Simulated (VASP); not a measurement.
Wanted: the native input for a VASP 6.6.1 run.

```yaml
Task: single point
Functional: PBEsol
Potentials_or_basis: VASP PAW PBE potentials, release 64 (Mg, S)
Cutoff: 600 eV
k_mesh: 6 × 6 × 6
Occupations: gaussian, width 0.02 eV
Spin: no spin polarisation
Dipole_correction: no
Further_INCAR_settings: ALGO = Normal; EDIFF = 1e-06; NBANDS = 11
```

The structure of MgS lies in POSCAR:

```
MgS
1.0
    0.0000000000      2.6171221401      2.5756627795
    2.6171221401      0.0000000000      2.5756627795
    2.6171221401      2.6171221401      0.0000000000
Mg S
1 1
Direct
    0.0000000000      0.0000000000      0.0000000000
    0.5000000000      0.5000000000      0.5000000000
```

This cell differs from its parent crystal: strained cell.

These files were run (other wordings do the same):

INCAR

```
ALGO     = Normal         # electronic algorithm
EDIFF    = 1E-6           # SCF threshold, eV
ENCUT    = 600            # plane-wave cutoff, eV
GGA      = PS             # functional
GGA_COMPAT= False        
ISIF     = 2              # what is computed and relaxed
ISMEAR   = 0              # smearing method
LASPH    = True           # aspherical terms in the spheres
LCHARG   = True           # write CHGCAR
LELF     = True           # ELF
LREAL    = False          # projectors in reciprocal space
LVHAR    = True         
LWAVE    = False          # write WAVECAR
NBANDS   = 11             # bands
NELM     = 120            # most SCF steps
PREC     = Accurate       # precision mode
SIGMA    = 0.02           # smearing width, eV
```

KPOINTS

```
k-points
0
Gamma
  6 6 6
```

Potentials or basis: VASP PAW PBE potentials, release 64 (Mg, S).

Launch:

```sh
$ cat potpaw_PBE.64/Mg/POTCAR potpaw_PBE.64/S/POTCAR > POTCAR
$ mpirun -np 1 vasp_std > vasp.out
```

It gave:

The pressure is -1.2 GPa and the band gap on the k mesh is 2.62 eV (least direct gap 3.55 eV).

Caveat: the cell differs from its parent crystal (strained cell); the PAW data sets were made with another functional, which shifts forces and pressure a little.

It took 15 s on 1 thread of Intel Xeon 8481C, with other jobs on the host, peak memory 0.17 GiB.
